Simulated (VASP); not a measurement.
# CoRu3 (Pm-3m) in VASP: relaxation of cell and atoms with r2SCAN

Aim: the relaxation of cell and atoms of CoRu3 with r2SCAN.

Program: VASP 6.6.1. These are calculated values, not measurements. Logs are shortened: lines on timing, memory, paths and dates and some standing lists are left out, and cuts for length are marked.

**1. The cell of the first run**

It takes space group Pm-3m (No. 221, cubic). The conventional cell has a = 3.705 Å, b = 3.705 Å, c = 3.705 Å, α = 90.00°, β = 90.00°, γ = 90.00°. Co (site symmetry m-3m) has 12 Ru at 2.62 Å within 3.5 Å. Within 3.5 Å of Ru (site symmetry 4/mmm) lie 4 Co at 2.62 Å and 8 Ru at 2.62 Å.

**2. Relaxation of cell and atoms, r2SCAN**

Input file POSCAR:

```
CoRu3
1.0
    3.7050145469      0.0000000000      0.0000000000
    0.0000000000      3.7050145469      0.0000000000
    0.0000000000      0.0000000000      3.7050145469
Co Ru
1 3
Direct
    0.0000000000      0.0000000000      0.0000000000
    0.0000000000      0.5000000000      0.5000000000
    0.5000000000      0.0000000000      0.5000000000
    0.5000000000      0.5000000000      0.0000000000
```

Input file INCAR.step1:

```
ALGO = Normal ; EDIFF = 1E-4
ENCUT = 600 ; GGA = PE
ISMEAR = 0 ; LASPH = T
LCHARG = F ; LREAL = F
LWAVE = T ; NELM = 60
PREC = Accurate ; SIGMA = 0.1
```

Input file INCAR.step2:

```
ALGO = Normal ; EDIFF = 1E-6
EDIFFG = -0.01 ; ENCUT = 600
IBRION = 2 ; ISIF = 3
ISMEAR = 0 ; ISTART = 1
LASPH = T ; LCHARG = F
LMIXTAU = T ; LREAL = F
LWAVE = F ; METAGGA = R2SCAN
NELM = 60 ; NSW = 100
PREC = Accurate ; SIGMA = 0.1
```

Input file KPOINTS:

```
k-points
0
Gamma
  12 12 12
```

Potentials or basis: VASP PAW PBE potentials, release 64 (Co, Ru_pv).

Launch:

```bash
$ cat potpaw_PBE.64/Co/POTCAR potpaw_PBE.64/Ru_pv/POTCAR > POTCAR
$ cp INCAR.step1 INCAR
$ mpirun -np 1 vasp_std > vasp.out
$ cp INCAR.step2 INCAR
$ mpirun -np 1 vasp_std > vasp.out
```

OUTCAR:

```text
EDIFF = 1E-6
   EDIFFG = -0.01
   ENCUT = 600
   IBRION = 2
   ISIF = 3
   ISMEAR = 0
   ISTART = 1
   LASPH = T
   LREAL = F
   METAGGA = R2SCAN
   NELM = 60
   NSW = 100
   PREC = Accurate

 ion  position               nearest neighbor table
   1  0.000  0.000  0.000-   2 2.62   3 2.62   4 2.62   2 2.62   3 2.62   2 2.62   4 2.62   2 2.62
                             3 2.62   4 2.62   3 2.62   4 2.62
   2  0.000  0.500  0.500-   1 2.62   3 2.62   4 2.62   1 2.62   4 2.62   1 2.62   3 2.62   1 2.62
                             3 2.62   4 2.62   4 2.62   3 2.62
   3  0.500  0.000  0.500-   1 2.62   2 2.62   4 2.62   1 2.62   4 2.62   2 2.62   4 2.62   4 2.62
                             1 2.62   2 2.62   1 2.62   2 2.62
   4  0.500  0.500  0.000-   1 2.62   2 2.62   3 2.62   2 2.62   3 2.62   1 2.62   3 2.62   3 2.62
                             1 2.62   2 2.62   2 2.62   1 2.62

  LATTYP: Found a simple cubic cell.
 ALAT       =     3.7050145469

  Lattice vectors:

 A1 = (   3.7050145469,   0.0000000000,   0.0000000000)
 A2 = (   0.0000000000,   3.7050145469,   0.0000000000)
 A3 = (   0.0000000000,   0.0000000000,   3.7050145469)

Analysis of symmetry for initial positions (statically):
=====================================================================
 Subroutine PRICEL returns:
 Original cell was already a primitive cell.

 Routine SETGRP: Setting up the symmetry group for a
 simple cubic supercell.

 Subroutine GETGRP returns: Found 48 space group operations
 (whereof 48 operations were pure point group operations)
 out of a pool of 48 trial point group operations.

The static configuration has the point symmetry O_h .

Analysis of symmetry for dynamics (positions and initial velocities):
=====================================================================
 Subroutine PRICEL returns:
 Original cell was already a primitive cell.

 Routine SETGRP: Setting up the symmetry group for a
 simple cubic supercell.

 Subroutine GETGRP returns: Found 48 space group operations
 (whereof 48 operations were pure point group operations)
 out of a pool of 48 trial point group operations.

The dynamic configuration has the point symmetry O_h .

 Subroutine INISYM returns: Found 48 space group operations
 (whereof 48 operations are pure point group operations),
 and found     1 'primitive' translations

----------------------------------------------------------------------------------------

                                     Primitive cell

  volume of cell :      50.8592

  direct lattice vectors                    reciprocal lattice vectors
     3.705014547  0.000000000  0.000000000     0.269904473  0.000000000  0.000000000
     0.000000000  3.705014547  0.000000000     0.000000000  0.269904473  0.000000000
     0.000000000  0.000000000  3.705014547     0.000000000  0.000000000  0.269904473

  length of vectors
     3.705014547  3.705014547  3.705014547     0.269904473  0.269904473  0.269904473

  position of ions in fractional coordinates (direct lattice)
     0.000000000  0.000000000  0.000000000
     0.000000000  0.500000000  0.500000000
     0.500000000  0.000000000  0.500000000
     0.500000000  0.500000000  0.000000000

  ion indices of the primitive-cell ions
   primitive index   ion index
                 1           1
                 2           2
                 3           3
                 4           4

----------------------------------------------------------------------------------------

 KPOINTS: k-points

Automatic generation of k-mesh.
 Grid dimensions read from file:
 generate k-points for:   12   12   12

 Generating k-lattice:

  Cartesian coordinates                     Fractional coordinates (reciprocal lattice)
     0.022492039  0.000000000  0.000000000     0.083333333  0.000000000  0.000000000
     0.000000000  0.022492039  0.000000000     0.000000000  0.083333333  0.000000000
     0.000000000  0.000000000  0.022492039     0.000000000  0.000000000  0.083333333

  Length of vectors
     0.022492039  0.022492039  0.022492039

  Shift w.r.t. Gamma in fractional coordinates (k-lattice)
     0.000000000  0.000000000  0.000000000

 Subroutine IBZKPT returns following result:
 ===========================================

 Found     84 irreducible k-points:

 Following reciprocal coordinates:
            Coordinates               Weight
  0.000000  0.000000  0.000000      1.000000
  0.083333  0.000000  0.000000      6.000000
  0.166667  0.000000  0.000000      6.000000
  0.250000  0.000000  0.000000      6.000000
  0.333333  0.000000  0.000000      6.000000
  0.416667  0.000000  0.000000      6.000000
[... 16 lines left out ...]
  0.333333  0.333333  0.000000     12.000000
  0.416667  0.333333  0.000000     24.000000
 [... further k-points ...]
   k-points           NKPTS =     84   k-points in BZ     NKDIM =     84   number of bands    NBANDS=     30
   number of dos      NEDOS =    301   number of ions     NIONS =      4
   total plane-waves  NPLWV =  27000
   dimension x,y,z NGX =    30 NGY =   30 NGZ =   30
   dimension x,y,z NGXF=    60 NGYF=   60 NGZF=   60
   ions per type =               1   3
   NGX,Y,Z   is equivalent  to a cutoff of  13.46, 13.46, 13.46 a.u.
   NGXF,Y,Z  is equivalent  to a cutoff of  26.92, 26.92, 26.92 a.u.
 SYSTEM =  unknown system
   PREC   = accura    normal or accurate (medium, high low for compatibility)
   ISTART =      1    job   : 0-new  1-cont  2-samecut
   ICHARG =      0    charge: 1-file 2-atom 10-const
   ISPIN  =      1    spin polarized calculation?
   LNONCOLLINEAR =      F non collinear calculations
   LSORBIT =      F    spin-orbit coupling
   LASPH  =      T    aspherical Exc in radial PAW
   ENCUT  =  600.0 eV  44.10 Ry    6.64 a.u.   7.40  7.40  7.40*2*pi/ulx,y,z
   NELM   =     60;   NELMIN=  2; NELMDL=  0     # of ELM steps
   EDIFF  = 0.1E-05   stopping-criterion for ELM
   LREAL  =      F    real-space projection
   EDIFFG = -.1E-01   stopping-criterion for IOM
   NSW    =    100    number of steps for IOM
   IBRION =      2    ionic relax: 0-MD 1-quasi-New 2-CG
   NFREE  =      1    steps in history (QN), initial steepest desc. (CG)
   ISIF   =      3    stress and relaxation
   ISYM   =      2    0-nonsym 1-usesym 2-fastsym
   POTIM  = 0.5000    time-step for ionic-motion
   TEBEG  =    0.0;   TEEND  =   0.0 temperature during run
   PSTRESS=    0.0 pullay stress
   NELECT =      51.0000    total number of electrons
   NUPDOWN=      -1.0000    fix difference up-down
   EMIN   =  10.00;   EMAX   =-10.00  energy-range for DOS
   EFERMI =   0.00;   METHOD = LEGACY
   ISMEAR =     0;   SIGMA  =   0.10  broadening in eV -4-tet -1-fermi 0-gaus
   EFERMI_NEDOS =   21; number of points for ismear=-14 and -15
   IALGO  =     38    algorithm
   IMIX   =      4    mixing-type and parameters
     AMIX     =   0.40;   BMIX     =  1.00
     AMIX_MAG =   1.60;   BMIX_MAG =  1.00
  volume/ion in A,a.u.               =      12.71        85.80
  Fermi-wavevector in a.u.,A,eV,Ry     =   1.638608  3.096519 36.532118  2.685035
  Thomas-Fermi vector in A             =   2.729552
   LORBIT       =      0    0 simple, 1 ext, 2 COOP (PROOUT), +10 PAW based schemes
   METAGGA = R2SCAN    functional components
   LHFCALC =     F    Hartree Fock is set to
   AEXX    =    0.0000 exact exchange contribution
   IVDW    =     0    specifies the selected vdW correction
   LEPSILON=     F    determine dielectric tensor
   LRPA    =     F    only Hartree local field effects (RPA)
 conjugate gradient relaxation of ions
 non-spin polarized calculation
 Gauss-broadening in eV      SIGMA  =   0.10
  energy-cutoff  :      600.00
  volume of cell :       50.86
 maximum number of plane-waves:      1743
 NGX is ok and might be reduce to    30
   NGX = 15   NGY = 15   NGZ = 15

--------------------------------------- Ionic step        1  -------------------------------------------

 number of electron      50.9999979 magnetization

 Free energy of the ion-electron system (eV)
  ---------------------------------------------------
  ext. energy  EPLUGINS =         0.00000000
  ---------------------------------------------------
  free energy    TOTEN  =       -88.60150316 eV

  energy without entropy =      -88.58573726  energy(sigma->0) =      -88.59362021

------------------------ aborting loop because EDIFF is reached ----------------------------------------

  FORCE on cell =-STRESS in cart. coord.  units (eV):
  Direction    XX          YY          ZZ          XY          YZ          ZX
  --------------------------------------------------------------------------------------
  -------------------------------------------------------------------------------------
  Total        0.3557677      0.3557677      0.3557677     -0.0000000     -0.0000000      0.0000000
  in kB       11.2074654     11.2074654     11.2074654     -0.0000000     -0.0000000      0.0000000
  external PRESSURE =      11.2074654 kB  Pullay stress =       0.0000000 kB
[... 61 lines left out ...]
  energy  without entropy=      -88.5815407116  energy(sigma->0) =      -88.58957088

--------------------------------------- Ionic step        3  -------------------------------------------

 number of electron      50.9999976 magnetization

 Free energy of the ion-electron system (eV)
  ---------------------------------------------------
  ext. energy  EPLUGINS =         0.00000000
  ---------------------------------------------------
  free energy    TOTEN  =       -88.60208766 eV

  energy without entropy =      -88.58624307  energy(sigma->0) =      -88.59416537

 E-fermi :  12.3109     XC(G=0): -15.3084

 val. band max:       12.3061578312   @ k =   0.4167   0.0000   0.0000
 cond. band min:      12.3252168563   @ k =   0.2500   0.1667   0.1667
 fundamental gap:      0.0190590251
 Fermi energy:        12.3108674667

 k-point     1 :       0.0000    0.0000    0.0000
  band No.  band energies     occupation
      1     -32.5546      2.00000
      2     -32.5546      2.00000
      3     -32.5546      2.00000
      4     -31.9414      2.00000
      5     -31.9414      2.00000
      6     -31.9414      2.00000
[... 781 lines left out ...]
     29      12.9514      0.00000
     30      13.8141      0.00000

 [... further k-points ...]

------------------------ aborting loop because EDIFF is reached ----------------------------------------

  FORCE on cell =-STRESS in cart. coord.  units (eV):
  Direction    XX          YY          ZZ          XY          YZ          ZX
  --------------------------------------------------------------------------------------
  -------------------------------------------------------------------------------------
  Total       -0.0004918     -0.0004918     -0.0004918      0.0000000      0.0000000     -0.0000000
  in kB       -0.0154404     -0.0154404     -0.0154404      0.0000000      0.0000000     -0.0000000
  external PRESSURE =      -0.0154404 kB  Pullay stress =       0.0000000 kB
[... 19 lines left out ...]
  FREE ENERGIE OF THE ION-ELECTRON SYSTEM (eV)
  ---------------------------------------------------
  free  energy   TOTEN  =       -88.6020876639 eV

  energy  without entropy=      -88.5862430740  energy(sigma->0) =      -88.59416537

 reached required accuracy - stopping structural energy minimisation
```

Run time: 28 min. Hardware: 1 thread of Oxide Virtual Turin-like, shared host; peak memory 0.25 GiB.

Results:

```yaml
Free_energy: -88.6021 eV
Relaxed_volume: 12.76 Å³/atom
Relaxed_cell: a = 3.709 Å, b = 3.709 Å, c = 3.709 Å, α = 90.00°, β = 90.00°, γ = 90.00°
Space_group_after_relaxing_to_0.1_Å: Pm-3m (No. 221)
Energy_gained_by_relaxing: 0.1 meV/atom
Ionic_steps: 3
Pressure_after_relaxing: 0.0 GPa
Band_gap_on_the_k_mesh: zero (an odd number of electrons rules out a gap without spin polarisation)
```

The path:
```
step  energy change (eV)  largest force (eV/Å)  pressure (GPa)  volume (Å³)
   1              0.0000                0.0000            1.12        50.86
   2              0.0039                0.0000           -2.91        51.52
   3             -0.0006                0.0000            0.00        51.03
```

Final structure:
```xyz
4
Lattice="3.7092 0.0000 0.0000 0.0000 3.7092 0.0000 0.0000 0.0000 3.7092" Properties=species:S:1:pos:R:3 pbc="T T T"
Co    0.0000    0.0000    0.0000
Ru    0.0000    1.8546    1.8546
Ru    1.8546    0.0000    1.8546
Ru    1.8546    1.8546    0.0000
```

Caveat: the PAW data sets were made with another functional, which shifts forces and pressure a little; the run has no spin polarisation.
